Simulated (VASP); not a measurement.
# SrTe (Pm-3m) in VASP: settings compared

SrTe is run at these levels: HSE06, PBE0; tasks: single point.

Program: VASP 6.6.1. These are calculated values, not measurements. Logs are shortened: lines on timing, memory, paths and dates and some standing lists are left out, and cuts for length are marked.

## Step 1: The cell of the first run

The structure is cubic, space group Pm-3m (No. 221). The conventional cell has a = 4.079 Å, b = 4.079 Å, c = 4.079 Å, α = 90.00°, β = 90.00°, γ = 90.00°. Sr (site symmetry m-3m) has 8 Te at 3.53 Å and 6 Sr at 4.08 Å within 4.6 Å. Te (site symmetry m-3m) has 8 Sr at 3.53 Å and 6 Te at 4.08 Å within 4.6 Å.

## Step 2: Single point, HSE06

The input, POSCAR:

```
SrTe
1.0
    4.0789691265      0.0000000000      0.0000000000
    0.0000000000      4.0789691265      0.0000000000
    0.0000000000      0.0000000000      4.0789691265
Sr Te
1 1
Direct
    0.0000000000      0.0000000000      0.0000000000
    0.5000000000      0.5000000000      0.5000000000
```

The input, INCAR.step1:

```
  ALGO = Normal
  EDIFF = 1E-5
  ENCUT = 400
  GGA = PE
  GGA_COMPAT = F
  ISIF = 2
  ISMEAR = 0
  LASPH = T
  LREAL = F
  LWAVE = T
  NBANDS = 15
  NELM = 120
  PREC = Accurate
  SIGMA = 0.01
```

The input, INCAR.step2:

```
  ALGO = Normal
  EDIFF = 1E-6
  ENCUT = 400
  GGA = PE
  GGA_COMPAT = F
  HFSCREEN = 0.2079
  ISIF = 2
  ISMEAR = 0
  ISTART = 1
  LASPH = T
  LCHARG = T
  LELF = T
  LHFCALC = T
  LREAL = F
  LVHAR = T
  LWAVE = F
  NBANDS = 15
  NELM = 120
  PREC = Accurate
  PRECFOCK = Normal
  SIGMA = 0.01
```

The input, KPOINTS:

```
k-points
0
Gamma
  4 4 4
```

Potentials or basis: VASP PAW PBE potentials, release 64 (Sr_sv, Te).

The run is started by

```
> cat potpaw_PBE.64/Sr_sv/POTCAR potpaw_PBE.64/Te/POTCAR > POTCAR
> cp INCAR.step1 INCAR
> mpirun -np 1 vasp_std > vasp.out
> cp INCAR.step2 INCAR
> mpirun -np 1 vasp_std > vasp.out
```

OUTCAR:

```text
EDIFF = 1E-6
   ENCUT = 400
   GGA = PE
   HFSCREEN = 0.2079
   ISIF = 2
   ISMEAR = 0
   ISTART = 1
   LASPH = T
   LHFCALC = T
   LREAL = F
   NELM = 120
   PREC = Accurate
   PRECFOCK = Normal

 ion  position               nearest neighbor table
   1  0.000  0.000  0.000-   2 3.53   2 3.53   2 3.53   2 3.53   2 3.53   2 3.53   2 3.53   2 3.53

   2  0.500  0.500  0.500-   1 3.53   1 3.53   1 3.53   1 3.53   1 3.53   1 3.53   1 3.53   1 3.53

  LATTYP: Found a simple cubic cell.
 ALAT       =     4.0789691265

  Lattice vectors:

 A1 = (   4.0789691265,   0.0000000000,   0.0000000000)
 A2 = (   0.0000000000,   4.0789691265,   0.0000000000)
 A3 = (   0.0000000000,   0.0000000000,   4.0789691265)

Analysis of symmetry for initial positions (statically):
=====================================================================
 Subroutine PRICEL returns:
 Original cell was already a primitive cell.

 Routine SETGRP: Setting up the symmetry group for a
 simple cubic supercell.

 Subroutine GETGRP returns: Found 48 space group operations
 (whereof 48 operations were pure point group operations)
 out of a pool of 48 trial point group operations.

The static configuration has the point symmetry O_h .

Analysis of symmetry for dynamics (positions and initial velocities):
=====================================================================
 Subroutine PRICEL returns:
 Original cell was already a primitive cell.

 Routine SETGRP: Setting up the symmetry group for a
 simple cubic supercell.

 Subroutine GETGRP returns: Found 48 space group operations
 (whereof 48 operations were pure point group operations)
 out of a pool of 48 trial point group operations.

The dynamic configuration has the point symmetry O_h .

 Subroutine INISYM returns: Found 48 space group operations
 (whereof 48 operations are pure point group operations),
 and found     1 'primitive' translations

----------------------------------------------------------------------------------------

                                     Primitive cell

  volume of cell :      67.8658

  direct lattice vectors                    reciprocal lattice vectors
     4.078969126  0.000000000  0.000000000     0.245159983  0.000000000  0.000000000
     0.000000000  4.078969126  0.000000000     0.000000000  0.245159983  0.000000000
     0.000000000  0.000000000  4.078969126     0.000000000  0.000000000  0.245159983

  length of vectors
     4.078969126  4.078969126  4.078969126     0.245159983  0.245159983  0.245159983

  position of ions in fractional coordinates (direct lattice)
     0.000000000  0.000000000  0.000000000
     0.500000000  0.500000000  0.500000000

  ion indices of the primitive-cell ions
   primitive index   ion index
                 1           1
                 2           2

----------------------------------------------------------------------------------------

 KPOINTS: k-points

Automatic generation of k-mesh.
 Grid dimensions read from file:
 generate k-points for:    4    4    4

 Generating k-lattice:

  Cartesian coordinates                     Fractional coordinates (reciprocal lattice)
     0.061289996  0.000000000  0.000000000     0.250000000  0.000000000  0.000000000
     0.000000000  0.061289996  0.000000000     0.000000000  0.250000000  0.000000000
     0.000000000  0.000000000  0.061289996     0.000000000  0.000000000  0.250000000

  Length of vectors
     0.061289996  0.061289996  0.061289996

  Shift w.r.t. Gamma in fractional coordinates (k-lattice)
     0.000000000  0.000000000  0.000000000

 Subroutine IBZKPT returns following result:
 ===========================================

 Found     10 irreducible k-points:

 Following reciprocal coordinates:
            Coordinates               Weight
  0.000000  0.000000  0.000000      1.000000
  0.250000  0.000000  0.000000      6.000000
  0.500000  0.000000  0.000000      3.000000
  0.250000  0.250000  0.000000     12.000000
  0.500000  0.250000  0.000000     12.000000
  0.500000  0.500000  0.000000      3.000000
  0.250000  0.250000  0.250000      8.000000
  0.500000  0.250000  0.250000     12.000000
  0.500000  0.500000  0.250000      6.000000
  0.500000  0.500000  0.500000      1.000000
   k-points           NKPTS =     10   k-points in BZ     NKDIM =     64   number of bands    NBANDS=     15
   number of dos      NEDOS =    301   number of ions     NIONS =      2
   total plane-waves  NPLWV =  21952
   dimension x,y,z NGX =    28 NGY =   28 NGZ =   28
   dimension x,y,z NGXF=    56 NGYF=   56 NGZF=   56
   ions per type =               1   1
   NGX,Y,Z   is equivalent  to a cutoff of  11.41, 11.41, 11.41 a.u.
   NGXF,Y,Z  is equivalent  to a cutoff of  22.82, 22.82, 22.82 a.u.
 SYSTEM =  unknown system
   PREC   = accura    normal or accurate (medium, high low for compatibility)
   ISTART =      1    job   : 0-new  1-cont  2-samecut
   ICHARG =      0    charge: 1-file 2-atom 10-const
   ISPIN  =      1    spin polarized calculation?
   LNONCOLLINEAR =      F non collinear calculations
   LSORBIT =      F    spin-orbit coupling
   LASPH  =      T    aspherical Exc in radial PAW
   ENCUT  =  400.0 eV  29.40 Ry    5.42 a.u.   6.65  6.65  6.65*2*pi/ulx,y,z
   NELM   =    120;   NELMIN=  2; NELMDL=  0     # of ELM steps
   EDIFF  = 0.1E-05   stopping-criterion for ELM
   LREAL  =      F    real-space projection
   EDIFFG = 0.1E-04   stopping-criterion for IOM
   NSW    =      0    number of steps for IOM
   IBRION =     -1    ionic relax: 0-MD 1-quasi-New 2-CG
   NFREE  =      0    steps in history (QN), initial steepest desc. (CG)
   ISIF   =      2    stress and relaxation
   ISYM   =      3    0-nonsym 1-usesym 2-fastsym
   POTIM  = 0.5000    time-step for ionic-motion
   TEBEG  =    0.0;   TEEND  =   0.0 temperature during run
   PSTRESS=    0.0 pullay stress
   NELECT =      16.0000    total number of electrons
   NUPDOWN=      -1.0000    fix difference up-down
   EMIN   =  10.00;   EMAX   =-10.00  energy-range for DOS
   EFERMI =   0.00;   METHOD = LEGACY
   ISMEAR =     0;   SIGMA  =   0.01  broadening in eV -4-tet -1-fermi 0-gaus
   EFERMI_NEDOS =   21; number of points for ismear=-14 and -15
   IALGO  =     38    algorithm
   IMIX   =      1    mixing-type and parameters
     AMIX     =   0.40;   BMIX     =  1.00
     AMIX_MAG =   1.60;   BMIX_MAG =  1.00
  volume/ion in A,a.u.               =      33.93       228.99
  Fermi-wavevector in a.u.,A,eV,Ry     =   1.011341  1.911158 13.916191  1.022811
  Thomas-Fermi vector in A             =   2.144385
   LORBIT       =      0    0 simple, 1 ext, 2 COOP (PROOUT), +10 PAW based schemes
   GGA     = PE    functional components
   LHFCALC =     T    Hartree Fock is set to
   PRECFOCK=normal    Normal, Fast or Accurate (Low or Medium for compatibility)
   ENCUT4O =  -1.0   cutoff for four orbital integrals eV
   NKREDX  =     1    reduce k-point grid by
   NKREDY  =     1    reduce k-point grid by
   NKREDZ  =     1    reduce k-point grid by
   AEXX    =    0.2500 exact exchange contribution
   HFSCREEN=    0.2079 screening length (either q_TF or 0.3 A-1)
   HFSCREENC=   0.2079 screening length for correlation (either q_TF or 0.3 A-1)
   ENCUTFOCK=  -1.0 apply spherical cutoff to Coloumb kernel
   IVDW    =     0    specifies the selected vdW correction
   LEPSILON=     F    determine dielectric tensor
   LRPA    =     F    only Hartree local field effects (RPA)
 non-spin polarized calculation
 Gauss-broadening in eV      SIGMA  =   0.01
  energy-cutoff  :      400.00
  volume of cell :       67.87
 maximum number of plane-waves:      1245
 NGX is ok and might be reduce to    28
  NGX = 20; NGY = 20; NGZ = 20

 number of electron      15.9999999 magnetization

 Free energy of the ion-electron system (eV)
  ---------------------------------------------------
  ext. energy  EPLUGINS =         0.00000000
  ---------------------------------------------------
  free energy    TOTEN  =        -8.89515486 eV

  energy without entropy =       -8.89515486  energy(sigma->0) =       -8.89515486

 E-fermi :   4.3325     XC(G=0):  -7.4815

 val. band max:        4.1917280226   @ k =   0.5000   0.5000   0.0000
 cond. band min:       5.2765085204   @ k =   0.5000   0.5000   0.0000
 fundamental gap:      1.0847804978
 Fermi energy:         4.3324906865

 k-point     1 :       0.0000    0.0000    0.0000
  band No.  band energies     occupation
      1     -34.5027      2.00000
      2     -15.1482      2.00000
      3     -15.1482      2.00000
      4     -15.1482      2.00000
      5      -7.8943      2.00000
      6       3.3766      2.00000
      7       3.3766      2.00000
      8       3.3766      2.00000
      9       5.7807      0.00000
     10       5.7807      0.00000
     11       6.5805      0.00000
     12       9.8193      0.00000
     13       9.8193      0.00000
     14       9.8193      0.00000
     15      13.6775      0.00000

 k-point     2 :       0.2500    0.0000    0.0000
  band No.  band energies     occupation
      1     -34.4978      2.00000
      2     -15.2591      2.00000
      3     -15.1365      2.00000
      4     -15.1365      2.00000
      5      -7.5364      2.00000
      6       0.9705      2.00000
      7       3.2800      2.00000
      8       3.2800      2.00000
      9       6.2096      0.00000
     10       7.1344      0.00000
     11       8.9382      0.00000
     12      10.0136      0.00000
     13      10.0566      0.00000
     14      10.0566      0.00000
     15      11.4312      0.00000
[... 113 lines left out ...]
      3     -15.2897      2.00000
      4     -15.1899      2.00000
      5      -6.6438      2.00000
      6       0.7524      2.00000
      7       0.7524      2.00000
      8       1.9944      2.00000
      9       6.3637      0.00000
     10       8.0809      0.00000
     11       8.0809      0.00000
     12      10.3838      0.00000
     13      11.5310      0.00000
     14      11.5781      0.00000
     15      12.4092      0.00000

 k-point    10 :       0.5000    0.5000    0.5000
  band No.  band energies     occupation
      1     -34.4743      2.00000
      2     -15.2697      2.00000
      3     -15.2697      2.00000
      4     -15.2697      2.00000
      5      -6.3376      2.00000
      6       0.6120      2.00000
      7       0.6120      2.00000
      8       0.6120      2.00000
      9       8.1931      0.00000
     10       8.1931      0.00000
     11       8.1931      0.00000
     12      11.6027      0.00000
     13      11.6027      0.00000
     14      11.7876      0.00000
     15      11.7876      0.00000

------------------------ aborting loop because EDIFF is reached ----------------------------------------

  FORCE on cell =-STRESS in cart. coord.  units (eV):
  Direction    XX          YY          ZZ          XY          YZ          ZX
  --------------------------------------------------------------------------------------
  -------------------------------------------------------------------------------------
  Total       -0.0622049     -0.0622049     -0.0622049      0.0000000      0.0000000     -0.0000000
  in kB       -1.4685332     -1.4685332     -1.4685332      0.0000000      0.0000000     -0.0000000
  external PRESSURE =      -1.4685332 kB  Pullay stress =       0.0000000 kB

 VOLUME and BASIS-vectors are now :
 -----------------------------------------------------------------------------
  energy-cutoff  :      400.00
  volume of cell :       67.87
      direct lattice vectors                 reciprocal lattice vectors
     4.078969126  0.000000000  0.000000000     0.245159983  0.000000000  0.000000000
     0.000000000  4.078969126  0.000000000     0.000000000  0.245159983  0.000000000
     0.000000000  0.000000000  4.078969126     0.000000000  0.000000000  0.245159983

 POSITION                                       TOTAL-FORCE (eV/Angst)
 -----------------------------------------------------------------------------------
      0.00000      0.00000      0.00000         0.000000      0.000000      0.000000
      2.03948      2.03948      2.03948         0.000000      0.000000      0.000000
 -----------------------------------------------------------------------------------
    total drift:                                0.000001      0.000001      0.000001

  FREE ENERGIE OF THE ION-ELECTRON SYSTEM (eV)
  ---------------------------------------------------
  free  energy   TOTEN  =        -8.8951548563 eV

  energy  without entropy=       -8.8951548563  energy(sigma->0) =       -8.89515486
```

Wall time 9.5 min (1 thread of Intel Xeon 8259CL, shared host); peak memory 0.25 GiB.

Results:

```
Free energy            : -8.8952 eV
Pressure               : -0.1 GPa
Band gap on the k mesh : 1.08 eV
```

Caveat: the structure was generated, so it needn't be the stable form of SrTe; the PAW data sets were made with another functional, which shifts forces and pressure a little; spin-orbit coupling is left out, which moves the levels of the heavy elements.

## Step 3: Single point, PBE0

POSCAR is that of step 2.

The input, INCAR.step1:

```
SYSTEM = SrTe
PREC = Accurate ; ENCUT = 400
EDIFF = 1E-5 ; ISMEAR = 0
SIGMA = 0.01 ; LREAL = .False.
LASPH = .True. ; NELM = 120
ALGO = Normal ; ISIF = 2
LWAVE = .True. ; LCHARG = .False.
GGA = PE ; NBANDS = 15
GGA_COMPAT = .False.
```

The input, INCAR.step2:

```
SYSTEM = SrTe
PREC = Accurate ; ENCUT = 400
EDIFF = 1E-6 ; ISMEAR = 0
SIGMA = 0.01 ; LREAL = .False.
LASPH = .True. ; NELM = 120
ALGO = Normal ; ISIF = 2
LWAVE = .False. ; LCHARG = .False.
GGA = PE ; LHFCALC = .True.
AEXX = 0.25 ; PRECFOCK = Normal
ISTART = 1 ; NBANDS = 15
GGA_COMPAT = .False.
```

The input, KPOINTS:

```
regular mesh
0
Gamma
  4 4 4
  0 0 0
```

Potentials or basis: VASP PAW PBE potentials, release 64 (Sr_sv, Te).

The run is started by

```
> cat potpaw_PBE.64/Sr_sv/POTCAR potpaw_PBE.64/Te/POTCAR > POTCAR
> cp INCAR.step1 INCAR
> mpirun -np 1 vasp_std > vasp.out
> cp INCAR.step2 INCAR
> mpirun -np 1 vasp_std > vasp.out
```

Run time: 8.6 min. Hardware: 1 thread of Intel Xeon 8259CL, shared host; peak memory 0.16 GiB.

The run converged. Its results:

* Free energy: -9.4623 eV
* Pressure: -0.2 GPa
* Band gap on the k mesh: 1.77 eV

Levels at points of the mesh, in eV from the valence-band top:
```csv
k point,band 4,band 5,band 6,band 7,band 8,band 9,band 10,band 11,band 12,band 13
"(0.00, 0.00, 0.00)",-19.40,-12.16,-0.83,-0.83,-0.83,2.29,2.29,3.07,6.36,6.36
"(0.50, 0.00, 0.00)",-19.38,-11.37,-4.76,-1.04,-1.04,3.40,5.55,6.35,6.79,6.93
"(0.50, 0.50, 0.00)",-19.36,-11.16,-3.35,-3.35,0.00,1.77,4.34,4.61,4.61,7.97
"(0.50, 0.50, 0.50)",-19.53,-10.59,-3.64,-3.64,-3.64,4.70,4.70,4.70,8.16,8.16
```

Caveat: the structure was generated, so it needn't be the stable form of SrTe; the PAW data sets were made with another functional, which shifts forces and pressure a little; spin-orbit coupling is left out, which moves the levels of the heavy elements.
